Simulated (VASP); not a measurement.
Ca3P, 8 atoms in the cell. Symmetry: P6_3/mmc, No. 194, hexagonal system. The conventional cell has a = 5.234 Å, b = 5.234 Å, c = 9.481 Å, α = 90.00°, β = 90.00°, γ = 120.00°. Within 4.0 Å of Ca (site symmetry -6m2) lie 3 P at 3.02 Å and 6 Ca at 3.53 Å. Ca (site symmetry 3m) has 4 P at 2.92 to 3.53 Å and 7 Ca at 3.22 to 3.63 Å within 3.9 Å. Within 3.9 Å of P (site symmetry -6m2) lie 11 Ca at 2.92 to 3.53 Å. 

```yaml
Program: VASP 6.6.1
Task: relaxation of cell and atoms
Functional: PBE
Potentials_or_basis: VASP PAW PBE potentials, release 64 (Ca_sv, P)
Cutoff: 500 eV
k_mesh: 12 × 12 × 4
Occupations: gaussian, width 0.1 eV
Spin: no spin polarisation
Dipole_correction: no
Further_INCAR_settings: ALGO = Normal; EDIFF = 1e-07; IBRION = 2; EDIFFG = -0.01; NSW = 100; ISIF = 3
```

Potentials or basis: VASP PAW PBE potentials, release 64 (Ca_sv, P).

The run is started by

```bash
$ cat potpaw_PBE.64/Ca_sv/POTCAR potpaw_PBE.64/P/POTCAR > POTCAR
$ mpirun -np 1 vasp_std > vasp.out
```

Hardware: 1 thread of Intel Xeon 8259CL, with other jobs on the host.

Q: How long does it take, and how much memory?

A: Wall time 71 min on 1 thread of Intel Xeon 8259CL, on a shared host, peak memory 0.6 GiB. Counts: scf iterations 63, k points 57, ion steps 6.
